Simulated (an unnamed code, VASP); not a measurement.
**Two plane-wave programs on Zr2F3**

The input INCAR:

```
PREC = Accurate ; ENCUT = 520
EDIFF = 1E-6 ; ISMEAR = 0
SIGMA = 0.1 ; LREAL = False
LASPH = True ; NELM = 100
ALGO = Normal ; ISIF = 2
LWAVE = False ; LCHARG = False
GGA = PE ; NBANDS = 30
```

Contents of KPOINTS:

```
regular mesh
0
Gamma
  6 6 6
```

POSCAR

```
Zr2F3
1.0
    2.3152289700      1.3366980700      3.7369480100
   -2.3152289700      1.3366980700      3.7369480100
    0.0000000000     -2.6733961400      3.7369480100
Zr F
2 3
Direct
    0.6598195500      0.6598195500      0.6598195500
    0.3401804500      0.3401804500      0.3401804500
    0.0000000000      0.0000000000      0.5000000000
    0.5000000000      0.0000000000      0.0000000000
    0.0000000000      0.5000000000      0.0000000000
```

Input for the unnamed code:

```yaml
crystal:
  lattice:
    - [2.31522897, 1.33669807, 3.73694801]
    - [-2.31522897, 1.33669807, 3.73694801]
    - [0.0, -2.67339614, 3.73694801]
  atoms:
    - { symbol: Zr, position: [0.65981955, 0.65981955, 0.65981955] }
    - { symbol: Zr, position: [0.34018045, 0.34018045, 0.34018045] }
    - { symbol: F, position: [0.0, 0.0, 0.5] }
    - { symbol: F, position: [0.5, 0.0, 0.0] }
    - { symbol: F, position: [0.0, 0.5, 0.0] }
basis:
  ecutwfc: 420
kpoints:
  mp_grid: { grid: [6, 6, 6] }
hamiltonian:
  xc: pbe
scf:
  occupations: { method: gaussian, width: 0.1 }
  lower_state_search: "off"
output:
  forces: true
  stress: true
  eigenvalues: true
```

Alike in both runs: task single point; functional PBE; k mesh 6 × 6 × 6; occupations gaussian, width 0.1 eV; no spin polarisation.

|  | VASP | unnamed code |
| --- | --- | --- |
| version | VASP 6.6.1 | unnamed code |
| potentials or method | VASP PAW PBE potentials, release 64 (Zr_sv, F) | scalar-relativistic, plane waves, PAW |
| plane-wave cutoff (eV) | 520 | 420 |
| valence electrons in the cell | 45 | 45 |

The unnamed code gave:

| Property | Result |
| --- | --- |
| gap on the k mesh at the Fermi level (eV) | none |
| pressure (GPa) | 8.2 |
| traceless stress, the component that is largest in VASP (GPa) | -28.82 |
| rms of the force components (eV/Å) | 0.438 |

Task: What did VASP give for the same quantities?

Result: gap on the k mesh at the Fermi level (eV): none; pressure (GPa): 8.2; traceless stress, the component that is largest in VASP (GPa): -28.80; rms of the force components (eV/Å): 0.429.

Atom by atom the forces differ by 0.009 eV/Å (rms over components). A gap of «none» marks a metal or a gap that the smearing closes.

Cost of the runs:

|  | unnamed code | VASP |
| --- | --- | --- |
| wall time | 9.2 s | not given |
| run on | 1 thread | 1 core |
| processor | Intel Xeon at 2.5 GHz (Skylake/Cascade Lake) | Intel Xeon Platinum 8259CL (Skylake/Cascade Lake) |
| launch command | `dft run input.yaml --threads 1 --pin off --max-ram 2560MiB --backend cpu --events-out ev --progress --plain --runs-dir out` | `mpirun -np 1 vasp_std > vasp.out` |

Each time is that of a single run on a shared host, so it is rough. A time includes anything else that the run computed. The unnamed code was a development build. These times show the scale of the cost.
